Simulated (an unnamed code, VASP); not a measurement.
BN: VASP beside the unnamed code

INCAR

```
PREC     = Accurate       # precision mode
ENCUT    = 520            # plane-wave cutoff, eV
EDIFF    = 1E-7           # SCF threshold, eV
ISMEAR   = 0              # smearing method
SIGMA    = 0.05           # smearing width, eV
LREAL    = F              # projectors in reciprocal space
LASPH    = T              # aspherical terms in the spheres
NELM     = 60             # most SCF steps
ALGO     = Normal         # electronic algorithm
ISIF     = 2              # what is computed and relaxed
LWAVE    = F              # write WAVECAR
LCHARG   = F              # write CHGCAR
GGA      = PE             # functional
NBANDS   = 16             # bands
```

Contents of KPOINTS:

```
Automatic mesh
0
Gamma
  12 12 4
```

The input POSCAR:

```
BN
1.0
    2.5039917043      0.0000000000      0.0000000000
   -1.2519958522      2.1685204268      0.0000000000
    0.0000000000      0.0000000000      6.6612000000
B N
2 2
Direct
    0.2826962170      0.8050098413      0.2500000000
    0.6666666667      0.3333333333      0.7500000000
    0.3333333333      0.6666666667      0.7500000000
    0.6666666667      0.3333333333      0.2500000000
```

Input for the unnamed code:

```yaml
crystal:
  lattice:
    - [2.5039917043, 0.0, 0.0]
    - [-1.2519958522, 2.1685204268, 0.0]
    - [0.0, 0.0, 6.6612]
  atoms:
    - { symbol: B, position: [0.282696217, 0.8050098413, 0.25] }
    - { symbol: B, position: [0.6666666667, 0.3333333333, 0.75] }
    - { symbol: "N", position: [0.3333333333, 0.6666666667, 0.75] }
    - { symbol: "N", position: [0.6666666667, 0.3333333333, 0.25] }
basis:
  ecutwfc: 420
kpoints:
  mp_grid: { grid: [12, 12, 4] }
hamiltonian:
  xc: pbe
scf:
  occupations: { method: gaussian, width: 0.05 }
output:
  forces: true
  stress: true
  eigenvalues: true
```

Alike in both runs: task single point; functional PBE; k mesh 12 × 12 × 4; occupations gaussian, width 0.05 eV; no spin polarisation.

|  | VASP | unnamed code |
| --- | --- | --- |
| version | VASP 6.6.1 | unnamed code |
| potentials or method | VASP PAW PBE potentials, release 64 (B, N) | scalar-relativistic, plane waves, PAW |
| plane-wave cutoff (eV) | 520 | 420 |
| valence electrons in the cell | 16 | 16 |

The unnamed code gave:

| Property | Result |
| --- | --- |
| gap on the k mesh at the Fermi level (eV) | 1.74 |
| least direct gap on the mesh (eV) | 3.29 |
| pressure (GPa) | 27.4 |
| traceless stress, the component that is largest in VASP (GPa) | 33.88 |
| rms of the force components (eV/Å) | 5.441 |

**Question.** Estimate VASP's values.

**Answer.** gap on the k mesh at the Fermi level (eV): 1.72; least direct gap on the mesh (eV): 3.28; pressure (GPa): 27.4; traceless stress, the component that is largest in VASP (GPa): 34.01; rms of the force components (eV/Å): 5.467.

Atom by atom the forces differ by 0.035 eV/Å (rms over components). The functional is the same, so the differences come from potentials, cutoffs and numerics.

How long it took:

|  | VASP | unnamed code |
| --- | --- | --- |
| wall time | not given | 9 s |
| run on | 1 core | 1 thread |
| processor | Intel Xeon Platinum 8559C (Emerald Rapids) | AMD EPYC 7R43 (Zen 3) |
| launch command | `mpirun -np 1 vasp_std > vasp.out` | `dft run input.yaml --threads 1 --pin off --max-ram 2560MiB --backend cpu --events-out ev --progress --plain --runs-dir out` |

Each run was timed once on a shared host, so it is rough. A run may also have computed things that aren't shown. The unnamed code was a development build.
